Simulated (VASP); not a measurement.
In16P16F (a cell with a defect), 33 atoms in the cell. The cell holds a defect, 33 atoms: a = 10.233 Å, b = 10.233 Å, c = 10.233 Å, α = 109.47°, β = 109.47°, γ = 109.47°. 

| Item | Value |
| --- | --- |
| Program | VASP 6.6.1 |
| Task | single point |
| Functional | LDA |
| Potentials or basis | VASP PAW LDA potentials, release 64 (In_d, P, F) |
| Cutoff | 520 eV |
| k mesh | 1 × 1 × 1, shifted |
| Occupations | fermi-dirac, width 0.01 eV |
| Spin | collinear spin |
| Fixed moment | 1 μB |
| Dipole correction | no |
| Further INCAR settings | LREAL = Auto; ALGO = Normal; EDIFF = 1e-06; NBANDS = 174 |

Potentials or basis: VASP PAW LDA potentials, release 64 (In_d, P, F).

Command:

```bash
$ cat potpaw_LDA.64/In_d/POTCAR potpaw_LDA.64/P/POTCAR potpaw_LDA.64/F/POTCAR > POTCAR
$ mpirun -np 1 vasp_std > vasp.out
```

Hardware: 1 thread of Intel Xeon 8259CL (shared host).

Estimate the wall time of this run.

Run time: 22 min on 1 thread of Intel Xeon 8259CL, on a shared host, peak memory 0.92 GiB. Counts: scf iterations 20, k points 1.
